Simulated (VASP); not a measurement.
Here is a VASP 6.6.1 calculation.

File INCAR:

```
PREC = Accurate
ENCUT = 500
EDIFF = 1E-6
ISMEAR = 0
SIGMA = 0.1
LREAL = F
LASPH = T
NELM = 120
ALGO = Normal
ISIF = 2
LWAVE = F
LCHARG = F
GGA = PE
NBANDS = 18
GGA_COMPAT = F
```

The input KPOINTS:

```
regular mesh
0
Gamma
  4 4 4
```

The input POSCAR:

```
Al4Cl
1.0
   -3.1119320654      3.1119320654      3.1119320654
    3.1119320654     -3.1119320654      3.1119320654
    3.1119320654      3.1119320654     -3.1119320654
Al Cl
4 1
Direct
    0.0000000000      0.5007315896      0.0000000000
    0.4992684104      0.4992684104      0.4992684104
    0.0000000000      0.0000000000      0.5007315896
    0.5007315896      0.0000000000      0.0000000000
    0.0000000000      0.0000000000      0.0000000000
```

Potentials or basis: VASP PAW PBE potentials, release 64 (Al, Cl).

The run is started by

```sh
$ cat potpaw_PBE.64/Al/POTCAR potpaw_PBE.64/Cl/POTCAR > POTCAR
$ mpirun -np 1 vasp_std > vasp.out
```

(1) Estimate the pressure.

(2) Predict the largest force.

(3) Estimate the band gap on the k mesh.

## Answers

(1) 0.2 GPa.

(2) 0.004 eV/Å.

(3) zero (an odd number of electrons rules out a gap without spin polarisation).

The PBE single point behind this (5 atoms in its input) needed 14 s on one MPI rank of Intel Xeon 8481C. The host was shared with other jobs.
